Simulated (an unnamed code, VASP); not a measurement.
**Li in VASP and in the unnamed code**

Contents of INCAR:

```
PREC     = Accurate       # precision mode
ENCUT    = 520            # plane-wave cutoff, eV
EDIFF    = 1E-6           # SCF threshold, eV
ISMEAR   = -1             # smearing method
SIGMA    = 0.05           # smearing width, eV
LREAL    = F              # projectors in reciprocal space
LASPH    = T              # aspherical terms in the spheres
NELM     = 80             # most SCF steps
ALGO     = Normal         # electronic algorithm
ISIF     = 2              # what is computed and relaxed
LWAVE    = F              # write WAVECAR
LCHARG   = F              # write CHGCAR
GGA      = PS             # functional
NBANDS   = 12             # bands
```

The input KPOINTS:

```
regular mesh
0
Gamma
  12 12 12
```

The input POSCAR:

```
Li
1.0
    1.5400926188      0.8891728880      7.5373702775
   -1.5400926188      0.8891728880      7.5373702775
    0.0000000000     -1.7783457762      7.5373702775
Li
3
Direct
    0.0000000000      0.0000000000      0.0000000000
    0.2220000000      0.2220000000      0.2220000000
    0.7780000000      0.7780000000      0.7780000000
```

Input for the unnamed code:

```yaml
crystal:
  lattice:
    - [1.5400926188, 0.889172888, 7.5373702775]
    - [-1.5400926188, 0.889172888, 7.5373702775]
    - [0.0, -1.7783457762, 7.5373702775]
  atoms:
    - { symbol: Li, position: [0.0, 0.0, 0.0] }
    - { symbol: Li, position: [0.222, 0.222, 0.222] }
    - { symbol: Li, position: [0.778, 0.778, 0.778] }
kpoints:
  mp_grid: { grid: [12, 12, 12] }
  band_path:
    path:
      - [0.0, 0.0, 0.0]
      - [0.5, 0.5, 0.5]
      - [0.824055609, 0.175944391, 0.5]
      - [0.5, -0.175944391, 0.175944391]
      - [0.5, 0.0, 0.0]
      - [0.0, 0.0, 0.0]
      - [0.3379721955, -0.3379721955, 0.0]
      - [0.6620278045, 0.0, 0.3379721955]
      - [0.5, 0.0, 0.5]
    npoints: 5
scf:
  occupations: { method: fermi_dirac, width: 0.05 }
hamiltonian:
  xc: pbesol
  pseudopotentials: { kind: all_electron, lapw: { basis_error: 0.001 } }
output:
  forces: true
  stress: true
  eigenvalues: true
```

Change from the starting cell: volume scaled by 0.98.

Alike in both runs: task single point; functional PBEsol; k mesh 12 × 12 × 12; occupations fermi-dirac, width 0.05 eV; no spin polarisation.

```csv
,VASP,unnamed code
version,VASP 6.6.1,unnamed code
potentials or method,"VASP PAW PBE potentials, release 64 (Li_sv), cutoff 520 eV","all-electron LAPW, scalar-relativistic"
```

The unnamed code gave:

* rms of the force components (eV/Å): 0.004

What did VASP give for the same quantities?

rms of the force components (eV/Å): 0.005.

VASP's potentials were made for PBE, not for PBEsol. Atom by atom the forces differ by 0.000 eV/Å (rms over components). The unnamed code ran all-electron here, and VASP with PAW potentials.

Noted on VASP's run: the cutoff is under 1.25 times that of the potentials, so the pressure is a little rough.

Time and hardware:

|  | VASP | unnamed code |
| --- | --- | --- |
| wall time | not given | 6.3 s |
| run on | 1 core | 1 thread |
| processor | Intel Xeon 6975P-C (Granite Rapids) | Intel Xeon Platinum 8375C (Ice Lake) |
| launch command | `mpirun -np 1 vasp_std > vasp.out` | `dft run input.yaml --threads 1 --pin off --max-ram 6144MiB --backend cpu --events-out ev --progress --plain --runs-dir out` |

Each run was timed once on a shared host, so it is rough. A time includes anything else that the run computed. The unnamed code was a development build.
